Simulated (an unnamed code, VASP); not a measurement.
**Te2Mo in VASP and in the unnamed code**

The input INCAR:

```
SYSTEM = Te2Mo
PREC = Accurate ; ENCUT = 400
EDIFF = 1E-6 ; ISMEAR = 0
SIGMA = 0.02 ; LREAL = .FALSE.
LASPH = .TRUE. ; NELM = 120
ALGO = Normal ; ISIF = 2
LWAVE = .FALSE. ; LCHARG = .FALSE.
LDIPOL = .TRUE. ; IDIPOL = 3
DIPOL = 0.5 0.5 0.500 ; GGA = PE
IVDW = 12 ; NBANDS = 20
GGA_COMPAT = .FALSE. ; NELMDL = -8
```

Contents of KPOINTS:

```
Automatic mesh
0
G
  9 9 1
  0 0 0
```

The input POSCAR:

```
Te2Mo
1.0
    3.4350000000      0.0000000000      0.0000000000
   -1.7175000000      2.9747972620      0.0000000000
    0.0000000000      0.0000000000     32.0000000000
Mo Te
1 2
Direct
    0.0000000000      0.0000000000      0.5000000000
    0.3333333333      0.6666666667      0.5538125000
    0.3333333333      0.6666666667      0.4461875000
```

Input for the unnamed code:

```yaml
crystal:
  lattice:
    - [3.435, 0.0, 0.0]
    - [-1.7175, 2.974797262, 0.0]
    - [0.0, 0.0, 32.0]
  atoms:
    - { symbol: Mo, position: [0.0, 0.0, 0.5] }
    - { symbol: Te, position: [0.3333333333, 0.6666666667, 0.5538125] }
    - { symbol: Te, position: [0.3333333333, 0.6666666667, 0.4461875] }
  periodic: [true, true, false]
basis:
  ecutwfc: 420
kpoints:
  mp_grid: { grid: [9, 9, 1] }
hamiltonian:
  xc: pbe
  pseudopotentials: { kind: paw, paw: { folder: soft_1 } }
  dispersion: d3bj
scf:
  occupations: { method: gaussian, width: 0.02 }
output:
  forces: true
  stress: true
  eigenvalues: true
  write_density: true
  write_potential: true
  elf: true
  volumetric_format: npy
```

Alike in both runs: task single point; functional PBE; dispersion D3(BJ); k mesh 9 × 9 × 1; occupations gaussian, width 0.02 eV; no spin polarisation.

|  | VASP | unnamed code |
| --- | --- | --- |
| version | VASP 6.6.1 | unnamed code |
| potentials or method | VASP PAW PBE potentials, release 64 (Mo_sv, Te), cutoff 400 eV | scalar-relativistic, plane waves, PAW |
| valence electrons in the cell | 26 | 46 |

|  | VASP | unnamed code | unnamed code less VASP |
| --- | --- | --- | --- |
| gap on the k mesh at the Fermi level (eV) | 1.22 | 1.22 | +0.003 |
| least direct gap on the mesh (eV) | 1.22 | 1.22 | +0.003 |
| rms of the force components (eV/Å) | 0.945 | 0.934 | -0.0115 |

Atom by atom the forces differ by 0.012 eV/Å (rms over components). VASP's potentials hold 26 valence electrons a cell and the unnamed code's 46, so a difference there can come from the potentials and not from the codes. The unnamed code's warnings: xc potential rough in thin density.

Neither program's run includes spin-orbit coupling.

Cost of the runs:

|  | VASP | unnamed code |
| --- | --- | --- |
| wall time | not given | 13 s |
| run on | 1 core | 1 thread |
| processor | Intel Xeon 6975P-C (Granite Rapids) | Arm Neoverse V2 |
| launch command | `mpirun -np 1 vasp_std > vasp.out` | `dft run input.yaml --threads 1 --pin off --max-ram 3072MiB --backend cpu --events-out ev --progress --plain --runs-dir out` |

Each time is that of a single run on a host shared with other jobs, which can slow it. A time includes anything else that the run computed. The unnamed code was a development build. These times show the scale of the cost.
